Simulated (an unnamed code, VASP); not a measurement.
## Ge in VASP and in the unnamed code

File INCAR:

```
SYSTEM = Ge
PREC     = Accurate       ! precision mode
ENCUT    = 520            ! plane-wave cutoff, eV
EDIFF    = 1E-6           ! SCF threshold, eV
ISMEAR   = 0              ! smearing method
SIGMA    = 0.2            ! smearing width, eV
LREAL    = .False.        ! projectors in reciprocal space
LASPH    = .True.         ! aspherical terms in the spheres
NELM     = 100            ! most SCF steps
ALGO     = Normal         ! electronic algorithm
ISIF     = 2              ! what is computed and relaxed
LWAVE    = .False.        ! write WAVECAR
LCHARG   = .True.         ! write CHGCAR
GGA      = PE             ! functional
LELF     = .True.         ! ELF
LVHAR    = .True.       
NBANDS   = 36             ! bands
```

The input KPOINTS:

```
regular mesh
0
Gamma
  6 6 4
  0 0 0
```

The input POSCAR:

```
Ge
1.0
    2.7120791489     -2.7124487266      0.0000000000
    2.7120791489      2.7124487266      0.0000000000
    0.0000000000      0.0000000000      5.4154931156
Ge
4
Direct
    0.7500041443      0.2499958557      0.0000000000
    0.7500041443      0.2499958557      0.5000000000
    0.2499958557      0.7500041443      0.0000000000
    0.2499958557      0.7500041443      0.5000000000
```

Input for the unnamed code:

```yaml
crystal:
  lattice:
    - [2.7120791489, -2.7124487266, 0.0]
    - [2.7120791489, 2.7124487266, 0.0]
    - [0.0, 0.0, 5.4154931156]
  atoms:
    - { symbol: Ge, position: [0.7500041443, 0.2499958557, 0.0] }
    - { symbol: Ge, position: [0.7500041443, 0.2499958557, 0.5] }
    - { symbol: Ge, position: [0.2499958557, 0.7500041443, 0.0] }
    - { symbol: Ge, position: [0.2499958557, 0.7500041443, 0.5] }
basis:
  ecutwfc: 420
kpoints:
  mp_grid: { grid: [6, 6, 4] }
hamiltonian:
  xc: pbe
scf:
  occupations: { method: gaussian, width: 0.2 }
  lower_state_search: "off"
output:
  forces: true
  stress: true
  eigenvalues: true
```

Alike in both runs: task single point; functional PBE; k mesh 6 × 6 × 4; occupations gaussian, width 0.2 eV; no spin polarisation.

|  | VASP | unnamed code |
| --- | --- | --- |
| version | VASP 6.6.1 | unnamed code |
| potentials or method | VASP PAW PBE potentials, release 64 (Ge_d) | scalar-relativistic, plane waves, PAW |
| plane-wave cutoff (eV) | 520 | 420 |
| valence electrons in the cell | 56 | 56 |

```tsv
	VASP	unnamed code	unnamed code less VASP
gap on the k mesh at the Fermi level (eV)	none	none	-
pressure (GPa)	0.5	0.5	+0.03
traceless stress, the component that is largest in VASP (GPa)	-0.80	-0.79	+0.002
```

A gap of «none» marks a metal or a gap that the smearing closes. The functional is the same, so the differences come from potentials, cutoffs and numerics. The unnamed code's warnings: structure snapped to symmetry.

Run times:

- unnamed code: 4.8 s of wall time on 1 thread of an Arm Neoverse V2, started by `dft run input.yaml --threads 1 --pin off --max-ram 2560MiB --backend cpu --events-out ev --progress --plain --runs-dir out`.

Each time is that of a single run on a shared host, so it is rough. A time includes anything else that the run computed. The unnamed code was a development build. These times show the scale of the cost.
